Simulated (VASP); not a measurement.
# Hf in VASP: single point with PBEsol+D3(BJ)

Aim: the single point of Hf with PBEsol+D3(BJ).

Program: VASP 6.6.1. These are calculated values, not measurements. Logs are shortened: lines on timing, memory, paths and dates and some standing lists are left out, and cuts for length are marked.

### 1 The cell of the first run

The cell holds a slab with vacuum, 3 atoms: a = 3.176 Å, b = 3.176 Å, c = 25.030 Å, α = 90.00°, β = 90.00°, γ = 120.00°.

### 2 Single point, PBEsol+D3(BJ)

Input file INCAR:

```
  PREC = Accurate
  ENCUT = 400
  EDIFF = 1E-6
  ISMEAR = 1
  SIGMA = 0.1
  LREAL = F
  LASPH = T
  NELM = 120
  ALGO = Normal
  ISIF = 2
  LWAVE = F
  LCHARG = F
  LDIPOL = T
  IDIPOL = 3
  DIPOL = 0.5 0.5 0.375
  GGA = PS
  IVDW = 12
  NBANDS = 22
  GGA_COMPAT = F
  NELMDL = -8
```

Input file KPOINTS:

```
Automatic mesh
0
Gamma
  12 12 1
```

Input file POSCAR:

```
Hf
1.0
    3.1756130442      0.0000000000      0.0000000000
   -1.5878065221      2.7501615688      0.0000000000
    0.0000000000      0.0000000000     25.0302564866
Hf
3
Direct
    0.6666666667      0.3333333333      0.2796615370
    0.3333333333      0.6666666667      0.3719784263
    0.6666666667      0.3333333333      0.4731990087
```

Potentials or basis: VASP PAW PBE potentials, release 64 (Hf_pv).

On the command line:

```console
$ cat potpaw_PBE.64/Hf_pv/POTCAR > POTCAR
$ mpirun -np 1 vasp_std > vasp.out
```

OUTCAR:

```text
PREC = Accurate
   ENCUT = 400
   EDIFF = 1E-6
   ISMEAR = 1
   LREAL = F
   LASPH = T
   NELM = 120
   ISIF = 2
   GGA = PS
   IVDW = 12
   NELMDL = -8
 IVDW          = 12

 ion  position               nearest neighbor table
   1  0.667  0.333  0.280-   2 2.95   2 2.95   2 2.95
   2  0.333  0.667  0.372-   1 2.95   1 2.95   1 2.95   3 3.13   3 3.13   3 3.13
   3  0.667  0.333  0.473-   2 3.13   2 3.13   2 3.13

  LATTYP: Found a hexagonal cell.
 ALAT       =     3.1756130442
 C/A-ratio  =     7.8820234513

  Lattice vectors:

 A1 = (   3.1756130442,   0.0000000000,   0.0000000000)
 A2 = (  -1.5878065221,   2.7501615688,   0.0000000000)
 A3 = (   0.0000000000,   0.0000000000,  25.0302564866)

Analysis of symmetry for initial positions (statically):
=====================================================================
 Subroutine PRICEL returns:
 Original cell was already a primitive cell.

 Routine SETGRP: Setting up the symmetry group for a
 hexagonal supercell.

 Subroutine GETGRP returns: Found  6 space group operations
 (whereof  6 operations were pure point group operations)
 out of a pool of 24 trial point group operations.

The static configuration has the point symmetry C_3v.

Analysis of symmetry for dynamics (positions and initial velocities):
=====================================================================
 Subroutine PRICEL returns:
 Original cell was already a primitive cell.

 Routine SETGRP: Setting up the symmetry group for a
 hexagonal supercell.

 Subroutine GETGRP returns: Found  6 space group operations
 (whereof  6 operations were pure point group operations)
 out of a pool of 24 trial point group operations.

The dynamic configuration has the point symmetry C_3v.

 Subroutine INISYM returns: Found  6 space group operations
 (whereof  6 operations are pure point group operations),
 and found     1 'primitive' translations

----------------------------------------------------------------------------------------

                                     Primitive cell

  volume of cell :     218.6005

  direct lattice vectors                    reciprocal lattice vectors
     3.175613044  0.000000000  0.000000000     0.314899828  0.181807500  0.000000000
    -1.587806522  2.750161569  0.000000000     0.000000000  0.363615000  0.000000000
     0.000000000  0.000000000 25.030256487     0.000000000  0.000000000  0.039951648

  length of vectors
     3.175613044  3.175613044 25.030256487     0.363615000  0.363615000  0.039951648

  position of ions in fractional coordinates (direct lattice)
     0.666666667  0.333333333  0.279661537
     0.333333333  0.666666667  0.371978426
     0.666666667  0.333333333  0.473199009

  ion indices of the primitive-cell ions
   primitive index   ion index
                 1           1
                 2           2
                 3           3

----------------------------------------------------------------------------------------

 KPOINTS: Automatic mesh

Automatic generation of k-mesh.
 Grid dimensions read from file:
 generate k-points for:   12   12    1

 Generating k-lattice:

  Cartesian coordinates                     Fractional coordinates (reciprocal lattice)
     0.026241652  0.015150625  0.000000000     0.083333333  0.000000000  0.000000000
     0.000000000  0.030301250  0.000000000     0.000000000  0.083333333  0.000000000
     0.000000000  0.000000000  0.039951648     0.000000000  0.000000000  1.000000000

  Length of vectors
     0.030301250  0.030301250  0.039951648

  Shift w.r.t. Gamma in fractional coordinates (k-lattice)
     0.000000000  0.000000000  0.000000000

 Subroutine IBZKPT returns following result:
 ===========================================

 Found     19 irreducible k-points:

 Following reciprocal coordinates:
            Coordinates               Weight
  0.000000  0.000000  0.000000      1.000000
  0.083333  0.000000  0.000000      6.000000
  0.166667  0.000000  0.000000      6.000000
  0.250000  0.000000  0.000000      6.000000
  0.333333  0.000000  0.000000      6.000000
  0.416667 -0.000000  0.000000      6.000000
[... 11 lines left out ...]
  0.333333  0.250000  0.000000     12.000000
  0.333333  0.333333  0.000000      2.000000
   k-points           NKPTS =     19   k-points in BZ     NKDIM =     19   number of bands    NBANDS=     22
   number of dos      NEDOS =    301   number of ions     NIONS =      3
   total plane-waves  NPLWV =  96768
   dimension x,y,z NGX =    24 NGY =   24 NGZ =  168
   dimension x,y,z NGXF=    48 NGYF=   48 NGZF=  336
   ions per type =               3
   NGX,Y,Z   is equivalent  to a cutoff of  12.56, 12.56, 11.16 a.u.
   NGXF,Y,Z  is equivalent  to a cutoff of  25.13, 25.13, 22.32 a.u.
 SYSTEM =  unknown system
   PREC   = accura    normal or accurate (medium, high low for compatibility)
   ISTART =      0    job   : 0-new  1-cont  2-samecut
   ICHARG =      2    charge: 1-file 2-atom 10-const
   ISPIN  =      1    spin polarized calculation?
   LNONCOLLINEAR =      F non collinear calculations
   LSORBIT =      F    spin-orbit coupling
   LASPH  =      T    aspherical Exc in radial PAW
   ENCUT  =  400.0 eV  29.40 Ry    5.42 a.u.   5.18  5.18 40.82*2*pi/ulx,y,z
   NELM   =    120;   NELMIN=  2; NELMDL= -8     # of ELM steps
   EDIFF  = 0.1E-05   stopping-criterion for ELM
   LREAL  =      F    real-space projection
   EDIFFG = 0.1E-04   stopping-criterion for IOM
   NSW    =      0    number of steps for IOM
   IBRION =     -1    ionic relax: 0-MD 1-quasi-New 2-CG
   NFREE  =      0    steps in history (QN), initial steepest desc. (CG)
   ISIF   =      2    stress and relaxation
   ISYM   =      2    0-nonsym 1-usesym 2-fastsym
   POTIM  = 0.5000    time-step for ionic-motion
   TEBEG  =    0.0;   TEEND  =   0.0 temperature during run
   PSTRESS=    0.0 pullay stress
   NELECT =      30.0000    total number of electrons
   NUPDOWN=      -1.0000    fix difference up-down
   EMIN   =  10.00;   EMAX   =-10.00  energy-range for DOS
   EFERMI =   0.00;   METHOD = LEGACY
   ISMEAR =     1;   SIGMA  =   0.10  broadening in eV -4-tet -1-fermi 0-gaus
   EFERMI_NEDOS =   21; number of points for ismear=-14 and -15
   IALGO  =     38    algorithm
   IMIX   =      4    mixing-type and parameters
     AMIX     =   0.40;   BMIX     =  1.00
     AMIX_MAG =   1.60;   BMIX_MAG =  1.00
  volume/ion in A,a.u.               =      72.87       491.73
  Fermi-wavevector in a.u.,A,eV,Ry     =   0.844432  1.595746  9.701853  0.713066
  Thomas-Fermi vector in A             =   1.959460
   LORBIT       =      0    0 simple, 1 ext, 2 COOP (PROOUT), +10 PAW based schemes
   GGA     = PS    functional components
   LHFCALC =     F    Hartree Fock is set to
   AEXX    =    0.0000 exact exchange contribution
   IVDW    =    12    specifies the selected vdW correction
   LEPSILON=     F    determine dielectric tensor
   LRPA    =     F    only Hartree local field effects (RPA)
 non-spin polarized calculation
 Methfessel and Paxton  Order N= 1 SIGMA  =   0.10
  energy-cutoff  :      400.00
  volume of cell :      218.60
 maximum number of plane-waves:      4006
 NGX is ok and might be reduce to    24

 dipolmoment           0.000000      0.000000      0.000759 electrons x Angstroem

 number of electron      29.9999993 magnetization

 dipolmoment           0.000000      0.000000     -0.004857 electrons x Angstroem

 Free energy of the ion-electron system (eV)
  ---------------------------------------------------
  ext. energy  EPLUGINS =         0.00000000
  ---------------------------------------------------
  free energy    TOTEN  =       -29.33667615 eV

  energy without entropy =      -29.33656011  energy(sigma->0) =      -29.33663747

 E-fermi :  -1.4385     XC(G=0):  -4.2548

 val. band max:       -1.4572531455   @ k =   0.0833   0.0833   0.0000
 cond. band min:      -1.4255059708   @ k =   0.4167   0.0833   0.0000
 fundamental gap:      0.0317471747
 Fermi energy:        -1.4385274353

 k-point     1 :       0.0000    0.0000    0.0000
  band No.  band energies     occupation
      1     -32.4182      2.00000
      2     -32.2417      2.00000
      3     -31.8110      2.00000
      4     -31.8110      2.00000
      5     -31.7082      2.00000
      6     -31.7082      2.00000
[... 14 lines left out ...]
     21       0.3129     -0.00000
     22       0.3129     -0.00000

 k-point     2 :       0.0833    0.0000    0.0000
  band No.  band energies     occupation
      1     -32.4054      2.00000
      2     -32.2395      2.00000
      3     -31.8534      2.00000
      4     -31.8207      2.00000
      5     -31.7578      2.00000
      6     -31.7188      2.00000
[... 14 lines left out ...]
     21       0.4549     -0.00000
     22       0.4880     -0.00000

 k-point     3 :       0.1667    0.0000    0.0000
  band No.  band energies     occupation
      1     -32.3704      2.00000
      2     -32.2355      2.00000
      3     -31.9667      2.00000
      4     -31.8823      2.00000
      5     -31.8473      2.00000
      6     -31.7478      2.00000
[... 14 lines left out ...]
     21       0.4720     -0.00000
     22       0.9990      0.00000
[... 351 lines left out ...]
 k-point    18 :       0.3333    0.2500    0.0000
  band No.  band energies     occupation
      1     -32.3188      2.00000
      2     -32.2662      2.00000
      3     -32.2422      2.00000
      4     -32.1473      2.00000
      5     -32.1306      2.00000
      6     -32.0664      2.00000
[... 14 lines left out ...]
     21       2.2370      0.00000
     22       2.5296      0.00000

 k-point    19 :       0.3333    0.3333    0.0000
  band No.  band energies     occupation
      1     -32.2635      2.00000
      2     -32.2525      2.00000
      3     -32.2330      2.00000
      4     -32.1739      2.00000
      5     -32.1514      2.00000
      6     -32.1371      2.00000
[... 14 lines left out ...]
     21       2.3158      0.00000
     22       2.7730      0.00000

------------------------ aborting loop because EDIFF is reached ----------------------------------------

 vacuum level on the upper side and lower side of the slab       (xc-potential included)        -0.058         0.040

 Edisp (eV)   -0.94954

 E8    (eV) :    -0.7343

  FORCE on cell =-STRESS in cart. coord.  units (eV):
  Direction    XX          YY          ZZ          XY          YZ          ZX
  --------------------------------------------------------------------------------------
  -------------------------------------------------------------------------------------
  Total      -3.98269    -3.98269    -0.83482    -0.00000     0.00000     0.00000
  in kB     -29.19016   -29.19016    -6.11859    -0.00000     0.00000     0.00000
  external pressure =      -21.50 kB  Pullay stress =        0.00 kB

 VOLUME and BASIS-vectors are now :
 -----------------------------------------------------------------------------
  energy-cutoff  :      400.00
  volume of cell :      218.60
      direct lattice vectors                 reciprocal lattice vectors
     3.175613044  0.000000000  0.000000000     0.314899828  0.181807500  0.000000000
    -1.587806522  2.750161569  0.000000000     0.000000000  0.363615000  0.000000000
     0.000000000  0.000000000 25.030256487     0.000000000  0.000000000  0.039951648

 POSITION                                       TOTAL-FORCE (eV/Angst)
 -----------------------------------------------------------------------------------
      1.58781      0.91672      7.00000        -0.000000     -0.000000     -0.263641
     -0.00000      1.83344      9.31072        -0.000000      0.000000      0.818924
      1.58781      0.91672     11.84429         0.000000     -0.000000     -0.555283
 -----------------------------------------------------------------------------------
    total drift:                               -0.000000      0.000000     -0.001104

  FREE ENERGIE OF THE ION-ELECTRON SYSTEM (eV)
  ---------------------------------------------------
  free  energy   TOTEN  =       -30.2862142912 eV

  energy  without entropy=      -30.2860982489  energy(sigma->0) =      -30.28617561

 vacuum level on the upper side and lower side of the slab         2.800         2.902
```

It took 3.4 min on 1 thread of Intel Xeon 8481C, shared host; peak memory 0.32 GiB.

Results:

* Free energy: -30.2862 eV
* Largest force: 0.819 eV/Å
* Band gap on the k mesh: zero (bands 15 and 16 overlap by 1.15 eV)
* Dispersion energy per atom: -0.317 eV

Forces on the atoms (eV/Å):
```
Hf   0.000  0.000 -0.264
Hf   0.000  0.000  0.819
Hf   0.000  0.000 -0.555
```

Caveat: the PAW data sets were made with another functional, which shifts forces and pressure a little; spin-orbit coupling is left out, which moves the levels of the heavy elements.

The gap in the log of VASP goes by the Fermi energy; the results here count the filled bands.